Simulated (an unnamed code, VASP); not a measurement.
## CaO: VASP beside the unnamed code

```
CELL_PARAMETERS angstrom
-1.66763 1.66763 8.51349
1.66763 -1.66763 8.51349
1.66763 1.66763 -8.51349
ATOMIC_POSITIONS crystal
Ca 0.67960 0.67960 0.00000
Ca 0.32040 0.32040 0.00000
O 0.81819 0.81819 0.00000
O 0.18181 0.18181 0.00000
```

Alike in both runs: task single point; functional PBE; k mesh 11 × 11 × 11; occupations fermi-dirac, width 0.05 eV; no spin polarisation.

|  | VASP | unnamed code |
| --- | --- | --- |
| version | VASP 6.6.1 | unnamed code |
| potentials or method | VASP PAW PBE potentials, release 64 (Ca_sv, O) | unnamed-code PAW |
| plane-wave cutoff (eV) | 520 | 420 |
| valence electrons in the cell | 32 | 32 |

The unnamed code gave:

* gap on the k mesh at the Fermi level (eV): 2.09
* least direct gap on the mesh (eV): 2.09
* pressure (GPa): -0.5
* traceless stress, the component that is largest in VASP (GPa): 0.30
* rms of the force components (eV/Å): 0.022

Task: What did VASP give for the same quantities?

Result: gap on the k mesh at the Fermi level (eV): 2.07; least direct gap on the mesh (eV): 2.07; pressure (GPa): -0.2; traceless stress, the component that is largest in VASP (GPa): 0.11; rms of the force components (eV/Å): 0.010.

Atom by atom the forces differ by 0.018 eV/Å (rms over components). The functional is the same, so the differences come from potentials, cutoffs and numerics.

Noted on the unnamed code's run: odd divisions of the mesh miss points on the zone boundary, where band edges often lie, so the gap on the mesh can be too wide.

Cost of the runs:

- unnamed code: 11 s of wall time on 2 threads of an Intel Xeon at 2.5 GHz (Skylake/Cascade Lake), started by `dft run input.yaml --threads 2 --pin off --max-ram 5120MiB --backend cpu --events-out ev --progress --plain --runs-dir out`.

Each time is that of a single run on a host shared with other jobs, which can slow it. A time includes anything else that the run computed. The unnamed code was a development build.
